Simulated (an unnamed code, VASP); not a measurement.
SbC2: VASP beside the unnamed code

```xyz
6
Lattice="3.4125 0.0000 0.0000 -1.7063 2.9554 0.0000 0.0000 0.0000 7.8063" Properties=species:S:1:pos:R:3 pbc="T T T"
Sb    0.0000    0.0000    3.9032
Sb    0.0000    0.0000    0.0000
C     1.7063    0.9851    2.6422
C     0.0000    1.9702    5.1641
C     0.0000    1.9702    6.5454
C     1.7063    0.9851    1.2609
```

Alike in both runs: functional PBE; k mesh 12 × 12 × 6; occupations gaussian, width 0.1 eV; no spin polarisation.

The unnamed code relaxed the structure, and its values are those at the end. VASP's run is a single point on that final structure, the one shown.

|  | VASP | unnamed code |
| --- | --- | --- |
| version | VASP 6.6.1 | unnamed code |
| potentials or method | VASP PAW PBE potentials, release 64 (Sb, C) | scalar-relativistic, plane waves, PAW |
| plane-wave cutoff (eV) | 520 | 420 |
| valence electrons in the cell | 26 | 46 |

```tsv
	VASP	unnamed code	unnamed code less VASP
gap on the k mesh at the Fermi level (eV)	none	none	-
pressure (GPa)	0.1	0.0	-0.07
rms of the force components (eV/Å)	0.024	0.000	-0.0236
```

A gap of «none» marks a metal or a gap that the smearing closes. VASP's potentials hold 26 valence electrons a cell and the unnamed code's 46, so a difference there can come from the potentials and not from the codes.

Spin-orbit coupling is off throughout.

Run times:

|  | VASP | unnamed code |
| --- | --- | --- |
| wall time | not given | 22 s |
| run on | 1 core | 1 thread |
| processor | Intel Xeon 6975P-C (Granite Rapids) | AMD EPYC 9R45 (Zen 5) |
| launch command | `mpirun -np 1 vasp_std > vasp.out` | `dft run input.yaml --threads 1 --pin off --max-ram 2560MiB --backend cpu --events-out ev --progress --plain --runs-dir out` |

Each run was timed once on a shared host, so it is rough. The unnamed code's time covers its whole relaxation, of 9 steps. The unnamed code was a development build.
